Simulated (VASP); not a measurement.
# BeCdO2 (P4/mmm) in VASP: further runs, part 2 of 3

VASP 6.6.1. Earlier steps stand in the parts before.

## 3. Relaxation of cell and atoms, PBE

This run uses another cell than the first one, of 12.53 Å³/atom.

Contents of INCAR:

```
PREC = Accurate
ENCUT = 600
EDIFF = 1E-7
ISMEAR = 0
SIGMA = 0.15
LREAL = F
LASPH = T
NELM = 120
ALGO = Normal
ISIF = 3
LWAVE = F
LCHARG = F
GGA = PE
IBRION = 2
NSW = 36
EDIFFG = -0.08
GGA_COMPAT = F
NELMIN = 4
```

Contents of KPOINTS:

```
regular mesh
0
Gamma
  5 5 3
```

Contents of POSCAR:

```
BeCdO2
1.0
    2.8629297600      0.0000000000      0.0000000000
    0.0000000000      2.8629297600      0.0000000000
    0.0000000000      0.0000000000      6.1131779100
Be Cd O
1 1 2
Direct
    0.0000000000      0.0000000000      0.5000000000
    0.0000000000      0.0000000000      0.0000000000
    0.5000000000      0.5000000000      0.2150000000
    0.5000000000      0.5000000000      0.7850000000
```

Potentials or basis: VASP PAW PBE potentials, release 64 (Be, Cd, O).

On the command line:

```bash
> cat potpaw_PBE.64/Be/POTCAR potpaw_PBE.64/Cd/POTCAR potpaw_PBE.64/O/POTCAR > POTCAR
> mpirun -np 1 vasp_std > vasp.out
```

OUTCAR:

```text
PREC = Accurate
   ENCUT = 600
   EDIFF = 1E-7
   ISMEAR = 0
   LREAL = F
   LASPH = T
   NELM = 120
   ISIF = 3
   GGA = PE
   IBRION = 2
   NSW = 36
   EDIFFG = -0.08
   NELMIN = 4

 ion  position               nearest neighbor table
   1  0.000  0.000  0.500-   2 3.06   2 3.06
   2  0.000  0.000  0.000-   3 2.41   4 2.41   3 2.41   4 2.41   3 2.41   4 2.41   3 2.41   4 2.41
                             1 3.06   1 3.06
   3  0.500  0.500  0.215-   2 2.41   2 2.41   2 2.41   2 2.41
   4  0.500  0.500  0.785-   2 2.41   2 2.41   2 2.41   2 2.41

  LATTYP: Found a simple tetragonal cell.
 ALAT       =     2.8629297600
 C/A-ratio  =     2.1352874232

  Lattice vectors:

 A1 = (   2.8629297600,   0.0000000000,   0.0000000000)
 A2 = (   0.0000000000,   2.8629297600,   0.0000000000)
 A3 = (   0.0000000000,   0.0000000000,   6.1131779100)

Analysis of symmetry for initial positions (statically):
=====================================================================
 Subroutine PRICEL returns:
 Original cell was already a primitive cell.

 Routine SETGRP: Setting up the symmetry group for a
 simple tetragonal supercell.

 Subroutine GETGRP returns: Found 16 space group operations
 (whereof 16 operations were pure point group operations)
 out of a pool of 16 trial point group operations.

The static configuration has the point symmetry D_4h.

Analysis of symmetry for dynamics (positions and initial velocities):
=====================================================================
 Subroutine PRICEL returns:
 Original cell was already a primitive cell.

 Routine SETGRP: Setting up the symmetry group for a
 simple tetragonal supercell.

 Subroutine GETGRP returns: Found 16 space group operations
 (whereof 16 operations were pure point group operations)
 out of a pool of 16 trial point group operations.

The dynamic configuration has the point symmetry D_4h.

 Subroutine INISYM returns: Found 16 space group operations
 (whereof 16 operations are pure point group operations),
 and found     1 'primitive' translations

----------------------------------------------------------------------------------------

                                     Primitive cell

  volume of cell :      50.1058

  direct lattice vectors                    reciprocal lattice vectors
     2.862929760  0.000000000  0.000000000     0.349292537  0.000000000  0.000000000
     0.000000000  2.862929760  0.000000000     0.000000000  0.349292537  0.000000000
     0.000000000  0.000000000  6.113177910     0.000000000  0.000000000  0.163581040

  length of vectors
     2.862929760  2.862929760  6.113177910     0.349292537  0.349292537  0.163581040

  position of ions in fractional coordinates (direct lattice)
     0.000000000  0.000000000  0.500000000
     0.000000000  0.000000000  0.000000000
     0.500000000  0.500000000  0.215000000
     0.500000000  0.500000000  0.785000000

  ion indices of the primitive-cell ions
   primitive index   ion index
                 1           1
                 2           2
                 3           3
                 4           4

----------------------------------------------------------------------------------------

 KPOINTS: regular mesh
[... 31 lines left out ...]
  0.000000  0.000000  0.333333      2.000000
  0.200000  0.000000  0.333333      8.000000
  0.400000  0.000000  0.333333      8.000000
  0.200000  0.200000  0.333333      8.000000
  0.400000  0.200000  0.333333     16.000000
  0.400000  0.400000  0.333333      8.000000
   k-points           NKPTS =     12   k-points in BZ     NKDIM =     12   number of bands    NBANDS=     17
   number of dos      NEDOS =    301   number of ions     NIONS =      4
   total plane-waves  NPLWV =  28800
   dimension x,y,z NGX =    24 NGY =   24 NGZ =   50
   dimension x,y,z NGXF=    48 NGYF=   48 NGZF=  100
   ions per type =               1   1   2
   NGX,Y,Z   is equivalent  to a cutoff of  13.94, 13.94, 13.60 a.u.
   NGXF,Y,Z  is equivalent  to a cutoff of  27.87, 27.87, 27.19 a.u.
 SYSTEM =  unknown system
   PREC   = accura    normal or accurate (medium, high low for compatibility)
   ISTART =      0    job   : 0-new  1-cont  2-samecut
   ICHARG =      2    charge: 1-file 2-atom 10-const
   ISPIN  =      1    spin polarized calculation?
   LNONCOLLINEAR =      F non collinear calculations
   LSORBIT =      F    spin-orbit coupling
   LASPH  =      T    aspherical Exc in radial PAW
   ENCUT  =  600.0 eV  44.10 Ry    6.64 a.u.   5.72  5.72 12.21*2*pi/ulx,y,z
   NELM   =    120;   NELMIN=  4; NELMDL= -5     # of ELM steps
   EDIFF  = 0.1E-06   stopping-criterion for ELM
   LREAL  =      F    real-space projection
   EDIFFG = -.8E-01   stopping-criterion for IOM
   NSW    =     36    number of steps for IOM
   IBRION =      2    ionic relax: 0-MD 1-quasi-New 2-CG
   NFREE  =      1    steps in history (QN), initial steepest desc. (CG)
   ISIF   =      3    stress and relaxation
   ISYM   =      2    0-nonsym 1-usesym 2-fastsym
   POTIM  = 0.5000    time-step for ionic-motion
   TEBEG  =    0.0;   TEEND  =   0.0 temperature during run
   PSTRESS=    0.0 pullay stress
   NELECT =      26.0000    total number of electrons
   NUPDOWN=      -1.0000    fix difference up-down
   EMIN   =  10.00;   EMAX   =-10.00  energy-range for DOS
   EFERMI =   0.00;   METHOD = LEGACY
   ISMEAR =     0;   SIGMA  =   0.15  broadening in eV -4-tet -1-fermi 0-gaus
   EFERMI_NEDOS =   21; number of points for ismear=-14 and -15
   IALGO  =     38    algorithm
   IMIX   =      4    mixing-type and parameters
     AMIX     =   0.40;   BMIX     =  1.00
     AMIX_MAG =   1.60;   BMIX_MAG =  1.00
  volume/ion in A,a.u.               =      12.53        84.53
  Fermi-wavevector in a.u.,A,eV,Ry     =   1.315537  2.486005 23.546762  1.730638
  Thomas-Fermi vector in A             =   2.445713
   LORBIT       =      0    0 simple, 1 ext, 2 COOP (PROOUT), +10 PAW based schemes
   GGA     = PE    functional components
   LHFCALC =     F    Hartree Fock is set to
   AEXX    =    0.0000 exact exchange contribution
   IVDW    =     0    specifies the selected vdW correction
   LEPSILON=     F    determine dielectric tensor
   LRPA    =     F    only Hartree local field effects (RPA)
 conjugate gradient relaxation of ions
 non-spin polarized calculation
 Gauss-broadening in eV      SIGMA  =   0.15
  energy-cutoff  :      600.00
  volume of cell :       50.11
 maximum number of plane-waves:      1684
 NGX is ok and might be reduce to    24
   NGX = 11   NGY = 11   NGZ = 25

--------------------------------------- Ionic step        1  -------------------------------------------

 number of electron      26.0000010 magnetization

 Free energy of the ion-electron system (eV)
  ---------------------------------------------------
  ext. energy  EPLUGINS =         0.00000000
  ---------------------------------------------------
  free energy    TOTEN  =       -14.45752934 eV

  energy without entropy =      -14.44808567  energy(sigma->0) =      -14.45280750

------------------------ aborting loop because EDIFF is reached ----------------------------------------

  FORCE on cell =-STRESS in cart. coord.  units (eV):
  Direction    XX          YY          ZZ          XY          YZ          ZX
  --------------------------------------------------------------------------------------
  -------------------------------------------------------------------------------------
  Total       -1.0880798     -1.0880798     -7.1380644      0.0000000     -0.0000000      0.0000000
  in kB      -34.7922812    -34.7922812   -228.2457106      0.0000000     -0.0000000      0.0000000
  external PRESSURE =     -99.2767577 kB  Pullay stress =       0.0000000 kB
[... 25 lines left out ...]
--------------------------------------- Ionic step        2  -------------------------------------------

 number of electron      26.0000015 magnetization

 E-fermi :   2.9570     XC(G=0): -11.2084

 val. band max:        2.8003770691   @ k =   0.4000   0.2000   0.0000
 cond. band min:       3.7099028758   @ k =   0.0000   0.0000   0.3333
 fundamental gap:      0.9095258067
 Fermi energy:         2.9570364772

 k-point     1 :       0.0000    0.0000    0.0000
  band No.  band energies     occupation
      1     -14.8561      2.00000
      2     -13.8739      2.00000
      3      -5.5278      2.00000
      4      -5.4298      2.00000
      5      -4.0552      2.00000
      6      -4.0552      2.00000
[... 494 lines left out ...]
--------------------------------------- Ionic step        9  -------------------------------------------

 number of electron      26.0000005 magnetization

 Free energy of the ion-electron system (eV)
  ---------------------------------------------------
  ext. energy  EPLUGINS =         0.00000000
  ---------------------------------------------------
  free energy    TOTEN  =       -16.67012338 eV

  energy without entropy =      -16.66413318  energy(sigma->0) =      -16.66712828

 E-fermi :   4.1634     XC(G=0): -11.8560

 val. band max:        4.0053611693   @ k =   0.4000   0.0000   0.3333
 cond. band min:       5.2486978533   @ k =   0.2000   0.0000   0.0000
 fundamental gap:      1.2433366840
 Fermi energy:         4.1634028598

 k-point     1 :       0.0000    0.0000    0.0000
  band No.  band energies     occupation
      1     -14.4419      2.00000
      2     -13.1839      2.00000
      3      -5.6379      2.00000
      4      -5.4086      2.00000
      5      -3.5143      2.00000
      6      -3.5143      2.00000
[... 260 lines left out ...]
  FREE ENERGIE OF THE ION-ELECTRON SYSTEM (eV)
  ---------------------------------------------------
  free  energy   TOTEN  =       -16.6701233750 eV

  energy  without entropy=      -16.6641331805  energy(sigma->0) =      -16.66712828

 reached required accuracy - stopping structural energy minimisation
```

OSZICAR:

```text
N       E                     dE             d eps       ncg     rms          rms(c)
DAV:   1     0.186753870457E+03    0.18675E+03   -0.15867E+04   416   0.166E+03
DAV:   2    -0.482141828321E+01   -0.19158E+03   -0.18470E+03   477   0.365E+02
DAV:   3    -0.181908328047E+02   -0.13369E+02   -0.13171E+02   475   0.101E+02
[... 100 lines left out ...]
DAV:   4    -0.166701604872E+02    0.45356E-02   -0.60280E-03   450   0.809E-01    0.137E-01
DAV:   5    -0.166701205491E+02    0.39938E-04   -0.42057E-04   497   0.209E-01    0.477E-02
DAV:   6    -0.166701232514E+02   -0.27024E-05   -0.16568E-05   483   0.370E-02    0.144E-02
DAV:   7    -0.166701234025E+02   -0.15109E-06   -0.18596E-06   501   0.146E-02    0.292E-03
DAV:   8    -0.166701233750E+02    0.27506E-07   -0.26840E-07   449   0.483E-03
   9 F= -.16670123E+02 E0= -.16667128E+02  d E =-.155087E+00
```

Run time: 70 s. Hardware: 1 thread of Intel Xeon (Emerald Rapids), shared host; peak memory 0.19 GiB.

What came out:

```yaml
Free_energy: -16.6701 eV
Relaxed_volume: 9.88 Å³/atom
Relaxed_cell: a = 2.677 Å, b = 2.677 Å, c = 5.515 Å, α = 90.00°, β = 90.00°, γ = 90.00°
Space_group_after_relaxing_to_0.1_Å: P4/mmm (No. 123)
Energy_gained_by_relaxing: 553.1 meV/atom
Ionic_steps: 9
Pressure_after_relaxing: -0.2 GPa
Largest_force_after_relaxing: 0.032 eV/Å
Band_gap_on_the_k_mesh: zero (bands 13 and 14 overlap by 0.16 eV)
```

Forces in eV/Å, atoms in the order of the input:
```
Be   0.000  0.000  0.000
Cd   0.000  0.000  0.000
O    0.000  0.000  0.032
O    0.000  0.000 -0.032
```

Step by step:
```
step  energy change (eV)  largest force (eV/Å)  pressure (GPa)  volume (Å³)
   1              0.0000                2.8397           -9.93        50.11
   2             -1.2325                2.7561           -6.30        44.60
   3             -1.5211                0.8923           10.27        38.37
   4             -1.6457                2.0822            1.66        40.72
   5             -1.6531                1.8328            3.64        40.06
   6             -2.0381                1.2591            3.56        38.78
   7             -2.0575                0.6802            2.89        39.01
   8             -2.1618                0.3600           -1.17        39.79
   9             -2.2126                0.0323           -0.19        39.53
```

Final structure:
```yaml
crystal:
  lattice:
    - [2.67718, 0.00000, 0.00000]
    - [0.00000, 2.67718, 0.00000]
    - [0.00000, 0.00000, 5.51491]
  atoms:
    - { symbol: Be, position: [0.00000, 0.00000, 0.50000] }
    - { symbol: Cd, position: [0.00000, 0.00000, 0.00000] }
    - { symbol: O, position: [0.50000, 0.50000, 0.28714] }
    - { symbol: O, position: [0.50000, 0.50000, 0.71286] }
```

Levels at points of the mesh, in eV from the Fermi level:
| k point | band 10 | band 11 | band 12 | band 13 | band 14 | band 15 | band 16 | band 17 |
| --- | --- | --- | --- | --- | --- | --- | --- | --- |
| (0.00, 0.00, 0.00) | -1.47 | -1.44 | -0.66 | -0.32 | -0.32 | 4.02 | 6.21 | 11.49 |

Caveat: the k points lie up to 0.47 Å⁻¹ apart in the final cell; the volume moved by over 15 % at a fixed basis, so the end points are rough; semilocal functionals underestimate gaps, and a narrow one can read as zero; the relaxation stopped at a loose force limit of 0.08 eV/Å, so its end isn't a converged minimum.

(Part 2 of 3 ends here.)

The gap in the log of VASP goes by the Fermi energy; the results here count the filled bands.